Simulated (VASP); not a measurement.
# WS2 in VASP: notebook

The runs below take WS2 through single point, with LDA.

Program: VASP 6.6.1. These are calculated values, not measurements. Logs are shortened: lines on timing, memory, paths and dates and some standing lists are left out, and cuts for length are marked.

**1. The cell of the first run**

The cell holds a slab with vacuum, 6 atoms: a = 2.970 Å, b = 2.970 Å, c = 22.175 Å, α = 90.00°, β = 90.00°, γ = 120.00°.

**2. Single point, LDA**

INCAR reads:

```
SYSTEM = WS2
  PREC = Accurate
  ENCUT = 520
  EDIFF = 1E-6
  ISMEAR = 0
  SIGMA = 0.05
  LREAL = .FALSE.
  LASPH = .TRUE.
  NELM = 60
  ALGO = Normal
  ISIF = 2
  LWAVE = .FALSE.
  LCHARG = .FALSE.
  NBANDS = 35
```

KPOINTS reads:

```
Automatic mesh
0
G
  12 12 2
  0 0 0
```

POSCAR reads:

```
WS2
1.0
    2.9700959425      0.0000000000      0.0000000000
   -1.4850479713      2.5721785379      0.0000000000
    0.0000000000      0.0000000000     22.1754454697
W S
2 4
Direct
    0.3333333333      0.6666666667      0.6302757360
    0.6666666667      0.3333333333      0.3697242640
    0.3333333333      0.6666666667      0.3028928957
    0.6666666667      0.3333333333      0.5633280735
    0.3333333333      0.6666666667      0.4366719265
    0.6666666667      0.3333333333      0.6971071043
```

Potentials or basis: VASP PAW LDA potentials, release 64 (W_sv, S).

The run is started by

```console
$ cat potpaw_LDA.64/W_sv/POTCAR potpaw_LDA.64/S/POTCAR > POTCAR
$ mpirun -np 1 vasp_std > vasp.out
```

OUTCAR:

```text
SYSTEM = WS2
   PREC = Accurate
   ENCUT = 520
   EDIFF = 1E-6
   ISMEAR = 0
   LREAL = .FALSE.
   LASPH = .TRUE.
   NELM = 60
   ISIF = 2

 ion  position               nearest neighbor table
   1  0.333  0.667  0.630-   6 2.27   6 2.27   6 2.27   4 2.27   4 2.27   4 2.27
   2  0.667  0.333  0.370-   3 2.27   3 2.27   3 2.27   5 2.27   5 2.27   5 2.27
   3  0.333  0.667  0.303-   2 2.27   2 2.27   2 2.27
   4  0.667  0.333  0.563-   1 2.27   1 2.27   1 2.27
   5  0.333  0.667  0.437-   2 2.27   2 2.27   2 2.27
   6  0.667  0.333  0.697-   1 2.27   1 2.27   1 2.27

  LATTYP: Found a hexagonal cell.
 ALAT       =     2.9700959425
 C/A-ratio  =     7.4662387677

  Lattice vectors:

 A1 = (   2.9700959425,   0.0000000000,   0.0000000000)
 A2 = (  -1.4850479713,   2.5721785379,   0.0000000000)
 A3 = (   0.0000000000,   0.0000000000,  22.1754454697)

Analysis of symmetry for initial positions (statically):
=====================================================================
 Subroutine PRICEL returns:
 Original cell was already a primitive cell.

 Routine SETGRP: Setting up the symmetry group for a
 hexagonal supercell.

 Subroutine GETGRP returns: Found 12 space group operations
 (whereof 12 operations were pure point group operations)
 out of a pool of 24 trial point group operations.

The static configuration has the point symmetry D_3d.

Analysis of symmetry for dynamics (positions and initial velocities):
=====================================================================
 Subroutine PRICEL returns:
 Original cell was already a primitive cell.

 Routine SETGRP: Setting up the symmetry group for a
 hexagonal supercell.

 Subroutine GETGRP returns: Found 12 space group operations
 (whereof 12 operations were pure point group operations)
 out of a pool of 24 trial point group operations.

The dynamic configuration has the point symmetry D_3d.

 Subroutine INISYM returns: Found 12 space group operations
 (whereof 12 operations are pure point group operations),
 and found     1 'primitive' translations

----------------------------------------------------------------------------------------

                                     Primitive cell

  volume of cell :     169.4119

  direct lattice vectors                    reciprocal lattice vectors
     2.970095942  0.000000000  0.000000000     0.336689460  0.194387751  0.000000000
    -1.485047971  2.572178538  0.000000000     0.000000000  0.388775501  0.000000000
     0.000000000  0.000000000 22.175445470     0.000000000  0.000000000  0.045094923

  length of vectors
     2.970095942  2.970095943 22.175445470     0.388775501  0.388775501  0.045094923

  position of ions in fractional coordinates (direct lattice)
     0.333333333  0.666666667  0.630275736
     0.666666667  0.333333333  0.369724264
     0.333333333  0.666666667  0.302892896
     0.666666667  0.333333333  0.563328074
     0.333333333  0.666666667  0.436671926
     0.666666667  0.333333333  0.697107104

  ion indices of the primitive-cell ions
   primitive index   ion index
                 1           1
                 2           2
                 3           3
                 4           4
                 5           5
                 6           6

----------------------------------------------------------------------------------------

 KPOINTS: Automatic mesh

Automatic generation of k-mesh.
 Grid dimensions read from file:
 generate k-points for:   12   12    2

 Generating k-lattice:

  Cartesian coordinates                     Fractional coordinates (reciprocal lattice)
     0.028057455  0.016198979  0.000000000     0.083333333  0.000000000  0.000000000
     0.000000000  0.032397958  0.000000000     0.000000000  0.083333333  0.000000000
     0.000000000  0.000000000  0.022547461     0.000000000  0.000000000  0.500000000

  Length of vectors
     0.032397958  0.032397958  0.022547461

  Shift w.r.t. Gamma in fractional coordinates (k-lattice)
     0.000000000  0.000000000  0.000000000

 Subroutine IBZKPT returns following result:
 ===========================================

 Found     38 irreducible k-points:

 Following reciprocal coordinates:
            Coordinates               Weight
  0.000000  0.000000  0.000000      1.000000
  0.083333  0.000000  0.000000      6.000000
  0.166667  0.000000  0.000000      6.000000
  0.250000  0.000000  0.000000      6.000000
  0.333333  0.000000  0.000000      6.000000
  0.416667  0.000000  0.000000      6.000000
[... 16 lines left out ...]
  0.250000  0.000000  0.500000      6.000000
  0.333333  0.000000  0.500000      6.000000
 [... further k-points ...]
   k-points           NKPTS =     38   k-points in BZ     NKDIM =     38   number of bands    NBANDS=     35
   number of dos      NEDOS =    301   number of ions     NIONS =      6
   total plane-waves  NPLWV =  96768
   dimension x,y,z NGX =    24 NGY =   24 NGZ =  168
   dimension x,y,z NGXF=    48 NGYF=   48 NGZF=  336
   ions per type =               2   4
   NGX,Y,Z   is equivalent  to a cutoff of  13.43, 13.43, 12.59 a.u.
   NGXF,Y,Z  is equivalent  to a cutoff of  26.87, 26.87, 25.19 a.u.
 SYSTEM =  WS2
   PREC   = accura    normal or accurate (medium, high low for compatibility)
   ISTART =      0    job   : 0-new  1-cont  2-samecut
   ICHARG =      2    charge: 1-file 2-atom 10-const
   ISPIN  =      1    spin polarized calculation?
   LNONCOLLINEAR =      F non collinear calculations
   LSORBIT =      F    spin-orbit coupling
   LASPH  =      T    aspherical Exc in radial PAW
   ENCUT  =  520.0 eV  38.22 Ry    6.18 a.u.   5.52  5.52 41.23*2*pi/ulx,y,z
   NELM   =     60;   NELMIN=  2; NELMDL= -5     # of ELM steps
   EDIFF  = 0.1E-05   stopping-criterion for ELM
   LREAL  =      F    real-space projection
   EDIFFG = 0.1E-04   stopping-criterion for IOM
   NSW    =      0    number of steps for IOM
   IBRION =     -1    ionic relax: 0-MD 1-quasi-New 2-CG
   NFREE  =      0    steps in history (QN), initial steepest desc. (CG)
   ISIF   =      2    stress and relaxation
   ISYM   =      2    0-nonsym 1-usesym 2-fastsym
   POTIM  = 0.5000    time-step for ionic-motion
   TEBEG  =    0.0;   TEEND  =   0.0 temperature during run
   PSTRESS=    0.0 pullay stress
   NELECT =      52.0000    total number of electrons
   NUPDOWN=      -1.0000    fix difference up-down
   EMIN   =  10.00;   EMAX   =-10.00  energy-range for DOS
   EFERMI =   0.00;   METHOD = LEGACY
   ISMEAR =     0;   SIGMA  =   0.05  broadening in eV -4-tet -1-fermi 0-gaus
   EFERMI_NEDOS =   21; number of points for ismear=-14 and -15
   IALGO  =     38    algorithm
   IMIX   =      4    mixing-type and parameters
     AMIX     =   0.40;   BMIX     =  1.00
     AMIX_MAG =   1.60;   BMIX_MAG =  1.00
  volume/ion in A,a.u.               =      28.24       190.54
  Fermi-wavevector in a.u.,A,eV,Ry     =   1.104319  2.086861 16.592590  1.219521
  Thomas-Fermi vector in A             =   2.240790
   LORBIT       =      0    0 simple, 1 ext, 2 COOP (PROOUT), +10 PAW based schemes
   GGA     = CA    functional components
   LHFCALC =     F    Hartree Fock is set to
   AEXX    =    0.0000 exact exchange contribution
   IVDW    =     0    specifies the selected vdW correction
   LEPSILON=     F    determine dielectric tensor
   LRPA    =     F    only Hartree local field effects (RPA)
 non-spin polarized calculation
 Gauss-broadening in eV      SIGMA  =   0.05
  energy-cutoff  :      520.00
  volume of cell :      169.41
 maximum number of plane-waves:      4643
 NGX is ok and might be reduce to    24

 number of electron      51.9999999 magnetization

 Free energy of the ion-electron system (eV)
  ---------------------------------------------------
  ext. energy  EPLUGINS =         0.00000000
  ---------------------------------------------------
  free energy    TOTEN  =       -50.83327324 eV

  energy without entropy =      -50.83327324  energy(sigma->0) =      -50.83327324

 E-fermi :   2.9232     XC(G=0):  -6.8723

 val. band max:        2.5372134498   @ k =   0.0000   0.0000   0.5000
 cond. band min:       3.8343638940   @ k =   0.1667   0.1667   0.5000
 fundamental gap:      1.2971504442
 Fermi energy:         2.9232001881

 k-point     1 :       0.0000    0.0000    0.0000
  band No.  band energies     occupation
      1     -71.1870      2.00000
      2     -71.1870      2.00000
      3     -36.0107      2.00000
      4     -36.0105      2.00000
      5     -35.5569      2.00000
      6     -35.5569      2.00000
[... 27 lines left out ...]
     34       5.9766      0.00000
     35       7.2844      0.00000

 k-point     2 :       0.0833    0.0000    0.0000
  band No.  band energies     occupation
      1     -71.1837      2.00000
      2     -71.1837      2.00000
      3     -36.0005      2.00000
      4     -36.0004      2.00000
      5     -35.6095      2.00000
      6     -35.6095      2.00000
[... 27 lines left out ...]
     34       5.8278      0.00000
     35       7.4686      0.00000

 k-point     3 :       0.1667    0.0000    0.0000
  band No.  band energies     occupation
      1     -71.1748      2.00000
      2     -71.1748      2.00000
      3     -35.9728      2.00000
      4     -35.9727      2.00000
      5     -35.7509      2.00000
      6     -35.7509      2.00000
[... 27 lines left out ...]
     34       6.4611      0.00000
     35       7.9381      0.00000
[... 723 lines left out ...]
 k-point    23 :       0.2500    0.0000    0.5000
  band No.  band energies     occupation
      1     -71.1625      2.00000
      2     -71.1625      2.00000
      3     -35.9392      2.00000
      4     -35.9392      2.00000
      5     -35.9346      2.00000
      6     -35.9346      2.00000
[... 27 lines left out ...]
     34       7.1879      0.00000
     35       8.5843      0.00000

 k-point    24 :       0.3333    0.0000    0.5000
  band No.  band energies     occupation
      1     -71.1503      2.00000
      2     -71.1503      2.00000
      3     -36.1221      2.00000
      4     -36.1221      2.00000
      5     -35.8962      2.00000
      6     -35.8962      2.00000
[... 27 lines left out ...]
     34       7.6908      0.00000
     35       8.8778      0.00000

 [... further k-points ...]

------------------------ aborting loop because EDIFF is reached ----------------------------------------

  FORCE on cell =-STRESS in cart. coord.  units (eV):
  Direction    XX          YY          ZZ          XY          YZ          ZX
  --------------------------------------------------------------------------------------
  -------------------------------------------------------------------------------------
  Total       20.9365685     20.9365685     22.3328239     -0.0000000     -0.0000000      0.0000000
  in kB      198.0031702    198.0031702    211.2079599     -0.0000000     -0.0000000      0.0000000
  external PRESSURE =     202.4047668 kB  Pullay stress =       0.0000000 kB

 VOLUME and BASIS-vectors are now :
 -----------------------------------------------------------------------------
  energy-cutoff  :      520.00
  volume of cell :      169.41
      direct lattice vectors                 reciprocal lattice vectors
     2.970095942  0.000000000  0.000000000     0.336689460  0.194387751  0.000000000
    -1.485047971  2.572178538  0.000000000     0.000000000  0.388775501  0.000000000
     0.000000000  0.000000000 22.175445470     0.000000000  0.000000000  0.045094923

 POSITION                                       TOTAL-FORCE (eV/Angst)
 -----------------------------------------------------------------------------------
     -0.00000      1.71479     13.97665         0.000000      0.000000      0.014219
      1.48505      0.85739      8.19880        -0.000000     -0.000000     -0.014219
     -0.00000      1.71479      6.71678        -0.000000     -0.000000     -3.694449
      1.48505      0.85739     12.49205         0.000000      0.000000     -3.555814
     -0.00000      1.71479      9.68339        -0.000000     -0.000000      3.555814
      1.48505      0.85739     15.45866         0.000000      0.000000      3.694449
 -----------------------------------------------------------------------------------
    total drift:                                0.000000      0.000000     -0.000000

  FREE ENERGIE OF THE ION-ELECTRON SYSTEM (eV)
  ---------------------------------------------------
  free  energy   TOTEN  =       -50.8332732432 eV

  energy  without entropy=      -50.8332732432  energy(sigma->0) =      -50.83327324
```

Run time: 4.7 min. Hardware: 1 thread of Intel Xeon 8481C, shared host; peak memory 0.36 GiB.

What came out:

```yaml
Free_energy: -50.8333 eV
Largest_force: 3.694 eV/Å
Band_gap_on_the_k_mesh: 1.30 eV (least direct gap 2.35 eV)
```

Forces in eV/Å, atoms in the order of the input:
```
W    0.000  0.000  0.014
W    0.000  0.000 -0.014
S    0.000  0.000 -3.694
S    0.000  0.000 -3.556
S    0.000  0.000  3.556
S    0.000  0.000  3.694
```

Levels at points of the mesh, in eV from the valence-band top:
| k point | band 24 | band 25 | band 26 | band 27 | band 28 | band 29 |
| --- | --- | --- | --- | --- | --- | --- |
| (0.00, 0.00, 0.00) | -2.36 | -1.24 | 0.00 | 2.89 | 2.89 | 2.89 |
| (0.50, 0.00, 0.00) | -1.70 | -1.62 | -1.59 | 3.10 | 3.14 | 3.27 |
| (0.00, 0.00, 0.50) | -2.36 | -1.24 | 0.00 | 2.89 | 2.89 | 2.89 |
| (0.50, 0.00, 0.50) | -1.70 | -1.62 | -1.59 | 3.10 | 3.14 | 3.27 |

Caveat: there is no dipole correction, which matters where the two faces differ; spin-orbit coupling is left out, which moves the levels of the heavy elements.

[end of part 1 of 2]
